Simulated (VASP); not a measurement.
# Hf8HO16 (a cell with a defect) in VASP: further runs

Hf8HO16 (a cell with a defect) is run at these levels: PBE; tasks: single point.

All numbers are computed with VASP 6.6.1; they aren't measurements. Logs are shortened: lines on timing, memory, paths and dates and some standing lists are left out, and cuts for length are marked.

## Step 1: The cell of the first run

The cell holds a defect, 25 atoms: a = 7.471 Å, b = 6.784 Å, c = 7.336 Å, α = 63.75°, β = 65.72°, γ = 61.72°.

## Step 2: Single point, PBE

The input, INCAR:

```
PREC = Accurate
ENCUT = 520
EDIFF = 1E-6
ISMEAR = -1
SIGMA = 0.01
LREAL = F
LASPH = T
NELM = 120
ALGO = Normal
ISIF = 2
LWAVE = F
LCHARG = F
GGA = PE
NELECT = 176.0
NBANDS = 106
GGA_COMPAT = F
```

The input, KPOINTS:

```
Automatic mesh
0
Gamma
  1 1 1
```

The input, POSCAR:

```
Hf8HO16
1.0
   -0.8929106200      5.2124939800      5.2775973300
    4.2687115500      0.0000000000      5.2725637200
    5.1616221700      5.2124939800     -0.0050336100
Hf O H
8 16 1
Direct
    0.4498017847      0.2622331851      0.0152725174
    0.9424709134      0.7616818436      0.5292485801
    0.0196379389      0.7764747863      0.9279466567
    0.5143361160      0.2808064858      0.4475917095
    0.0607988612      0.2376435220      0.4868315074
    0.5589443958      0.7352613700      0.9917087140
    0.4945217092      0.7191126472      0.5567984499
    0.9887449287      0.2341450728      0.0519332996
    0.1415593055      0.8377673338      0.6078466439
    0.6470992115      0.3346725173      0.1073273672
    0.1117113134      0.4171812909      0.1271986987
    0.6121798742      0.9154726431      0.6340805580
    0.3712702676      0.6558043954      0.8964610766
    0.8761435754      0.1470391734      0.3896618193
    0.3952582829      0.0840914480      0.3670480172
    0.8961646493      0.5874212898      0.8602853409
    0.3015467304      0.0168519985      0.0596897540
    0.8062106911      0.5276733390      0.5504387415
    0.0572003777      0.1223372279      0.7989078532
    0.5640807506      0.6154507407      0.3012370833
    0.2034497581      0.4807597851      0.4419295964
    0.7080081992      0.9714760477      0.9521090179
    0.4481454207      0.3768858189      0.7037833917
    0.9920077314      0.8579322148      0.1910407332
    0.1459895520      0.8005497979      0.1698364243
```

Potentials or basis: VASP PAW PBE potentials, release 64 (Hf_pv, O, H).

The run is started by

```sh
cat potpaw_PBE.64/Hf_pv/POTCAR potpaw_PBE.64/O/POTCAR potpaw_PBE.64/H/POTCAR > POTCAR
mpirun -np 1 vasp_gam > vasp.out
```

OUTCAR:

```text
PREC = Accurate
   ENCUT = 520
   EDIFF = 1E-6
   ISMEAR = -1
   LREAL = F
   LASPH = T
   NELM = 120
   ISIF = 2
   GGA = PE
   NELECT = 176.0

 ion  position               nearest neighbor table
   1  0.450  0.262  0.015-  23 2.07  22 2.07  10 2.16  11 2.17  17 2.25  13 2.26  15 2.26   6 3.34
                             8 3.43   7 3.44   4 3.46   3 3.46   5 3.48   6 3.59
   2  0.942  0.762  0.529-  21 2.09  12 2.12   9 2.12  16 2.14  24 2.18  18 2.18  14 2.22   3 3.26
                             5 3.36   7 3.41   6 3.42   4 3.47   8 3.58   5 3.59
   3  0.020  0.776  0.928-  22 2.04   9 2.06  24 2.14  11 2.15  16 2.19  19 2.22  13 2.29   2 3.26
                             5 3.39   6 3.41   7 3.44   1 3.46   8 3.48   8 3.49
   4  0.514  0.281  0.448-  23 2.05  21 2.07  12 2.16  20 2.18  10 2.20  15 2.28  14 2.32   7 3.33
                             5 3.42   6 3.43   1 3.46   2 3.47   8 3.52   7 3.59
   5  0.061  0.238  0.487-  19 2.06  18 2.06  15 2.15  14 2.19  21 2.20   9 2.30  11 2.32   2 3.36
                             3 3.39   4 3.42   8 3.46   7 3.48   1 3.48   2 3.59
   6  0.559  0.735  0.992-  17 2.04  20 2.06  13 2.14  16 2.18  22 2.21  10 2.29  12 2.30   1 3.34
                             8 3.40   3 3.41   2 3.42   4 3.43   7 3.47   1 3.59
   7  0.495  0.719  0.557-  18 2.05  20 2.07  15 2.16  13 2.19  23 2.22  12 2.25   9 2.28   4 3.33
                             2 3.41   3 3.44   1 3.44   6 3.47   5 3.48   4 3.59
   8  0.989  0.234  0.052-  19 2.09  17 2.10  16 2.11  14 2.16  11 2.19  10 2.21  24 2.28   6 3.40
                             1 3.43   5 3.46   3 3.48   3 3.49   4 3.52   2 3.58
   9  0.142  0.838  0.608-   3 2.06   2 2.12   7 2.28   5 2.30
  10  0.647  0.335  0.107-   1 2.16   4 2.20   8 2.21   6 2.29
  11  0.112  0.417  0.127-   3 2.15   1 2.17   8 2.19   5 2.32
  12  0.612  0.915  0.634-   2 2.12   4 2.16   7 2.25   6 2.30
  13  0.371  0.656  0.896-   6 2.14   7 2.19   1 2.26   3 2.29
  14  0.876  0.147  0.390-   8 2.16   5 2.19   2 2.22   4 2.32
  15  0.395  0.084  0.367-   5 2.15   7 2.16   1 2.26   4 2.28
  16  0.896  0.587  0.860-   8 2.11   2 2.14   6 2.18   3 2.19
  17  0.302  0.017  0.060-   6 2.04   8 2.10   1 2.25
  18  0.806  0.528  0.550-   7 2.05   5 2.06   2 2.18
  19  0.057  0.122  0.799-   5 2.06   8 2.09   3 2.22
  20  0.564  0.615  0.301-   6 2.06   7 2.07   4 2.18
  21  0.203  0.481  0.442-   4 2.07   2 2.09   5 2.20
  22  0.708  0.971  0.952-   3 2.04   1 2.07   6 2.21
  23  0.448  0.377  0.704-   4 2.05   1 2.07   7 2.22
  24  0.992  0.858  0.191-  25 0.99   3 2.14   2 2.18   8 2.28
  25  0.146  0.801  0.170-  24 0.99

  LATTYP: Found a base centered monoclinic cell.
 ALAT       =    10.3232492488
 B/A-ratio  =     1.0098552993
 C/A-ratio  =     0.6571515129
 COS(beta)  =    -0.6284796796

  Lattice vectors:

 A1 = (  -5.1616221700,   5.2124939800,   0.0050336100)
 A2 = (  -5.1616221700,  -5.2124939800,   0.0050336100)
 A3 = (   4.2687115500,   0.0000000000,   5.2725637200)

Analysis of symmetry for initial positions (statically):
=====================================================================
 Subroutine PRICEL returns:
 Original cell was already a primitive cell.

 Routine SETGRP: Setting up the symmetry group for a
 base centered monoclinic supercell.

 Subroutine GETGRP returns: Found  1 space group operations
 (whereof  1 operations were pure point group operations)
 out of a pool of  4 trial point group operations.

The static configuration has the point symmetry C_1 .

Analysis of symmetry for dynamics (positions and initial velocities):
=====================================================================
 Subroutine PRICEL returns:
 Original cell was already a primitive cell.

 Routine SETGRP: Setting up the symmetry group for a
 base centered monoclinic supercell.

 Subroutine GETGRP returns: Found  1 space group operations
 (whereof  1 operations were pure point group operations)
 out of a pool of  4 trial point group operations.

The dynamic configuration has the point symmetry C_1 .

 Subroutine INISYM returns: Found  1 space group operations
 (whereof  1 operations are pure point group operations),
 and found     1 'primitive' translations

----------------------------------------------------------------------------------------

                                     Primitive cell

  volume of cell :     283.9399

  direct lattice vectors                    reciprocal lattice vectors
    -0.892910620  5.212493980  5.277597330    -0.096792351  0.095923372  0.078363895
     4.268711550  0.000000000  5.272563720     0.096977163 -0.095923372  0.111147536
     5.161622170  5.212493980 -0.005033610     0.096792351  0.095923372 -0.078363895

  length of vectors
     7.471306207  6.783938862  7.335697803     0.157197177  0.175953511  0.157197177

  position of ions in fractional coordinates (direct lattice)
     0.449801785  0.262233185  0.015272517
     0.942470913  0.761681844  0.529248580
     0.019637939  0.776474786  0.927946657
     0.514336116  0.280806486  0.447591710
     0.060798861  0.237643522  0.486831507
     0.558944396  0.735261370  0.991708714
[... 17 lines left out ...]
     0.992007731  0.857932215  0.191040733
     0.145989552  0.800549798  0.169836424

  ion indices of the primitive-cell ions
   primitive index   ion index
                 1           1
                 2           2
                 3           3
                 4           4
                 5           5
                 6           6
[... 17 lines left out ...]
                24          24
                25          25

----------------------------------------------------------------------------------------

 KPOINTS: Automatic mesh

Automatic generation of k-mesh.
 Grid dimensions read from file:
 generate k-points for:    1    1    1

 Generating k-lattice:

  Cartesian coordinates                     Fractional coordinates (reciprocal lattice)
    -0.096792351  0.095923372  0.078363895     1.000000000  0.000000000  0.000000000
     0.096977163 -0.095923372  0.111147536     0.000000000  1.000000000 -0.000000000
     0.096792351  0.095923372 -0.078363895     0.000000000 -0.000000000  1.000000000

  Length of vectors
     0.157197177  0.175953511  0.157197177

  Shift w.r.t. Gamma in fractional coordinates (k-lattice)
     0.000000000  0.000000000  0.000000000

 Subroutine IBZKPT returns following result:
 ===========================================

 Found      1 irreducible k-points:

 Following reciprocal coordinates:
            Coordinates               Weight
  0.000000  0.000000  0.000000      1.000000
   k-points           NKPTS =      1   k-points in BZ     NKDIM =      1   number of bands    NBANDS=    106
   number of dos      NEDOS =    301   number of ions     NIONS =     25
   total plane-waves  NPLWV = 156800
   dimension x,y,z NGX =    56 NGY =   50 NGZ =   56
   dimension x,y,z NGXF=   112 NGYF=  100 NGZF=  112
   ions per type =               8  16   1
   NGX,Y,Z   is equivalent  to a cutoff of  12.46, 12.25, 12.69 a.u.
   NGXF,Y,Z  is equivalent  to a cutoff of  24.92, 24.51, 25.38 a.u.
 SYSTEM =  unknown system
   PREC   = accura    normal or accurate (medium, high low for compatibility)
   ISTART =      0    job   : 0-new  1-cont  2-samecut
   ICHARG =      2    charge: 1-file 2-atom 10-const
   ISPIN  =      1    spin polarized calculation?
   LNONCOLLINEAR =      F non collinear calculations
   LSORBIT =      F    spin-orbit coupling
   LASPH  =      T    aspherical Exc in radial PAW
   ENCUT  =  520.0 eV  38.22 Ry    6.18 a.u.  13.89 12.61 13.64*2*pi/ulx,y,z
   NELM   =    120;   NELMIN=  2; NELMDL= -5     # of ELM steps
   EDIFF  = 0.1E-05   stopping-criterion for ELM
   LREAL  =      F    real-space projection
   EDIFFG = 0.1E-04   stopping-criterion for IOM
   NSW    =      0    number of steps for IOM
   IBRION =     -1    ionic relax: 0-MD 1-quasi-New 2-CG
   NFREE  =      0    steps in history (QN), initial steepest desc. (CG)
   ISIF   =      2    stress and relaxation
   ISYM   =      2    0-nonsym 1-usesym 2-fastsym
   POTIM  = 0.5000    time-step for ionic-motion
   TEBEG  =    0.0;   TEEND  =   0.0 temperature during run
   PSTRESS=    0.0 pullay stress
   NELECT =     176.0000    total number of electrons
   NUPDOWN=      -1.0000    fix difference up-down
   EMIN   =  10.00;   EMAX   =-10.00  energy-range for DOS
   EFERMI =   0.00;   METHOD = LEGACY
   ISMEAR =    -1;   SIGMA  =   0.01  broadening in eV -4-tet -1-fermi 0-gaus
   EFERMI_NEDOS =   21; number of points for ismear=-14 and -15
   IALGO  =     38    algorithm
   IMIX   =      4    mixing-type and parameters
     AMIX     =   0.40;   BMIX     =  1.00
     AMIX_MAG =   1.60;   BMIX_MAG =  1.00
  volume/ion in A,a.u.               =      11.36        76.64
  Fermi-wavevector in a.u.,A,eV,Ry     =   1.395844  2.637763 26.509332  1.948381
  Thomas-Fermi vector in A             =   2.519256
   LORBIT       =      0    0 simple, 1 ext, 2 COOP (PROOUT), +10 PAW based schemes
   GGA     = PE    functional components
   LHFCALC =     F    Hartree Fock is set to
   AEXX    =    0.0000 exact exchange contribution
   IVDW    =     0    specifies the selected vdW correction
   LEPSILON=     F    determine dielectric tensor
   LRPA    =     F    only Hartree local field effects (RPA)
 non-spin polarized calculation
  energy-cutoff  :      520.00
  volume of cell :      283.94
 maximum number of plane-waves:      3825
 NGX is ok and might be reduce to    54
   NGX = 27   NGY = 25   NGZ = 27

 number of electron     176.0000021 magnetization

 Free energy of the ion-electron system (eV)
  ---------------------------------------------------
  ext. energy  EPLUGINS =         0.00000000
  ---------------------------------------------------
  free energy    TOTEN  =      -251.12853556 eV

  energy without entropy =     -251.12853556  energy(sigma->0) =     -251.12853556

 E-fermi :   3.2641     XC(G=0): -11.2927

 val. band max:        2.9150614557   @ k =   0.0000   0.0000   0.0000
 cond. band min:       7.1164891099   @ k =   0.0000   0.0000   0.0000
 fundamental gap:      4.2014276543
 Fermi energy:         3.2640996369

 k-point     1 :       0.0000    0.0000    0.0000
  band No.  band energies     occupation
      1     -26.8068      2.00000
      2     -26.6565      2.00000
      3     -26.6091      2.00000
      4     -26.5896      2.00000
      5     -26.5671      2.00000
      6     -26.5575      2.00000
[... 92 lines left out ...]
     99       8.5738      0.00000
    100       8.8043      0.00000
 [bands above 100 left out]

------------------------ aborting loop because EDIFF is reached ----------------------------------------

  FORCE on cell =-STRESS in cart. coord.  units (eV):
  Direction    XX          YY          ZZ          XY          YZ          ZX
  --------------------------------------------------------------------------------------
  -------------------------------------------------------------------------------------
  Total      -12.7436183     -8.0513333    -17.4964733      1.9448181     -0.5411463      0.7862714
  in kB      -71.9079611    -45.4309719    -98.7267266     10.9739559     -3.0535067      4.4366658
  external PRESSURE =     -72.0218865 kB  Pullay stress =       0.0000000 kB

 VOLUME and BASIS-vectors are now :
 -----------------------------------------------------------------------------
  energy-cutoff  :      520.00
  volume of cell :      283.94
      direct lattice vectors                 reciprocal lattice vectors
    -0.892910620  5.212493980  5.277597330    -0.096792351  0.095923372  0.078363895
     4.268711550  0.000000000  5.272563720     0.096977163 -0.095923372  0.111147536
     5.161622170  5.212493980 -0.005033610     0.096792351  0.095923372 -0.078363895

 POSITION                                       TOTAL-FORCE (eV/Angst)
 -----------------------------------------------------------------------------------
      0.79660      2.42420      3.75644        -0.039767     -0.039372     -0.035544
      5.14164      7.67133      8.98733         0.007507      0.012250     -0.064293
      8.08672      4.93928      4.19298        -0.009992     -0.046013      0.033474
      3.04972      5.01404      4.19278         0.036426     -0.034725      0.057689
      3.47298      2.85452      1.57141         0.038763      0.041139      0.051932
      7.75836      8.08277      6.82160         0.046643      0.026830      0.051377
[... 17 lines left out ...]
      3.76257      6.16663      9.75796         0.060120     -0.089912     -0.044857
      4.16359      1.64624      4.99057        -0.106411      0.081405     -0.125342
 -----------------------------------------------------------------------------------
    total drift:                               -0.001229      0.001365     -0.000482

  FREE ENERGIE OF THE ION-ELECTRON SYSTEM (eV)
  ---------------------------------------------------
  free  energy   TOTEN  =      -251.1285355558 eV

  energy  without entropy=     -251.1285355558  energy(sigma->0) =     -251.12853556
```

It took 2.1 min on 1 thread of AMD EPYC 7R13, shared host; peak memory 0.38 GiB.

Results:

```
Free energy   : -251.1285 eV
Largest force : 0.183 eV/Å
```

Forces in eV/Å, atoms in the order of the input:
```
Hf  -0.040 -0.039 -0.036
Hf   0.008  0.012 -0.064
Hf  -0.010 -0.046  0.033
Hf   0.036 -0.035  0.058
Hf   0.039  0.041  0.052
Hf   0.047  0.027  0.051
Hf  -0.029  0.035 -0.031
Hf  -0.019  0.037 -0.014
O    0.070  0.001 -0.047
O    0.045  0.011 -0.011
O   -0.052 -0.013  0.018
O   -0.063  0.003  0.030
O   -0.039  0.002  0.023
O   -0.063  0.008  0.023
O    0.069 -0.003 -0.016
O    0.046  0.006  0.007
O   -0.021 -0.019  0.104
O    0.001 -0.018  0.043
O   -0.004 -0.031 -0.021
O    0.021 -0.032 -0.039
O    0.022  0.022 -0.029
O   -0.003  0.020 -0.019
O   -0.014  0.019  0.054
O    0.060 -0.090 -0.045
H   -0.106  0.081 -0.125
```

Caveat: the k points lie up to 1.11 Å⁻¹ apart, too coarse for converged energies, forces and pressures; the cell carries a net charge on a neutralising background, which shifts energy and pressure; the cell is charged against a uniform background, so pressure and absolute levels hang on convention; spin-orbit coupling is left out, which moves the levels of the heavy elements.

## Step 3: Single point, PBE

The input, INCAR:

```
SYSTEM = Hf8HO16
PREC     = Accurate       ! precision mode
ENCUT    = 520            ! plane-wave cutoff, eV
EDIFF    = 1E-6           ! SCF threshold, eV
ISMEAR   = -1             ! smearing method
SIGMA    = 0.01           ! smearing width, eV
LREAL    = .FALSE.        ! projectors in reciprocal space
LASPH    = .TRUE.         ! aspherical terms in the spheres
NELM     = 120            ! most SCF steps
ALGO     = Normal         ! electronic algorithm
ISIF     = 2              ! what is computed and relaxed
LWAVE    = .FALSE.        ! write WAVECAR
LCHARG   = .TRUE.         ! write CHGCAR
GGA      = PE             ! functional
LELF     = .TRUE.         ! ELF
LVHAR    = .TRUE.       
NELECT   = 176.0        
NBANDS   = 106            ! bands
GGA_COMPAT= .FALSE.
```

The input, KPOINTS:

```
Automatic mesh
0
G
  1 1 1
  0 0 0
```

The input, POSCAR:

```
Hf8HO16
1.0
   -0.8929106200      5.2124939800      5.2775973300
    4.2687115500      0.0000000000      5.2725637200
    5.1616221700      5.2124939800     -0.0050336100
Hf O H
8 16 1
Direct
    0.4507081491      0.2663223312      0.0181948385
    0.9484143051      0.7642289085      0.5180021607
    0.0187826347      0.7814354476      0.9355856617
    0.5141688542      0.2784689803      0.4530773468
    0.0616879794      0.2367678496      0.4884941429
    0.5640341386      0.7295854199      0.9898819006
    0.4955193494      0.7188230536      0.5556546225
    0.9766745456      0.2439000465      0.0533435264
    0.1404354342      0.8397905878      0.6105077832
    0.6459849926      0.3385600876      0.1055517987
    0.1170047591      0.4114266544      0.1246135535
    0.6148536524      0.9144392639      0.6333985326
    0.3778723892      0.6522531586      0.8927295579
    0.8742256959      0.1524685033      0.3892032932
    0.3984474822      0.0821144817      0.3637957003
    0.8962666857      0.5900974599      0.8602425852
    0.2883020898     -0.0057091270      0.0736258102
    0.8078533179      0.5286389164      0.5484901191
    0.0539150607      0.1247104039      0.8011211306
    0.5653752001      0.6124345475      0.3021335236
    0.2061649696      0.4731095905      0.4466288778
    0.7020834146      0.9713090593      0.9562642081
    0.4479370700      0.3711022167      0.7085509802
    1.0003590152      0.8610839424      0.1889344446
    0.1740122250      0.8830267973      0.1391664580
```

Potentials or basis: VASP PAW PBE potentials, release 64 (Hf_pv, O, H).

The run is started by

```sh
cat potpaw_PBE.64/Hf_pv/POTCAR potpaw_PBE.64/O/POTCAR potpaw_PBE.64/H/POTCAR > POTCAR
mpirun -np 1 vasp_gam > vasp.out
```

It took 2 min on 1 thread of AMD EPYC 7R13, shared host; peak memory 0.38 GiB.

Results (log left out):

```yaml
Free_energy: -250.8335 eV
Largest_force: 0.100 eV/Å
```

Forces in eV/Å, atoms in the order of the input:
```
Hf  -0.002 -0.037  0.003
Hf  -0.014 -0.001 -0.057
Hf   0.029 -0.036  0.053
Hf   0.052 -0.031  0.044
Hf   0.048  0.038  0.050
Hf   0.018  0.048  0.013
Hf  -0.018  0.046 -0.030
Hf  -0.003  0.015 -0.047
O    0.063 -0.001 -0.040
O    0.033  0.005  0.010
O   -0.066 -0.004  0.018
O   -0.067 -0.003  0.030
O   -0.064  0.016  0.026
O   -0.062 -0.001  0.022
O    0.049 -0.007 -0.018
O    0.052  0.004 -0.030
O   -0.044 -0.013  0.088
O   -0.010 -0.021  0.041
O   -0.001 -0.031 -0.044
O    0.016 -0.034 -0.049
O    0.010  0.032 -0.049
O   -0.003  0.025 -0.032
O   -0.027  0.028  0.032
O    0.020 -0.030 -0.024
H   -0.010 -0.005 -0.011
```

Levels at points of the mesh, in eV from the Fermi level:
```csv
k point,band 84,band 85,band 86,band 87,band 88,band 89,band 90,band 91,band 92,band 93
"(0.00, 0.00, 0.00)",-1.00,-0.91,-0.72,-0.57,-0.31,3.95,4.45,4.50,4.70,4.80
```

Caveat: the k points lie up to 1.11 Å⁻¹ apart, too coarse for converged energies, forces and pressures; the cell carries a net charge on a neutralising background, which shifts energy and pressure; the cell is charged against a uniform background, so pressure and absolute levels hang on convention; spin-orbit coupling is left out, which moves the levels of the heavy elements.
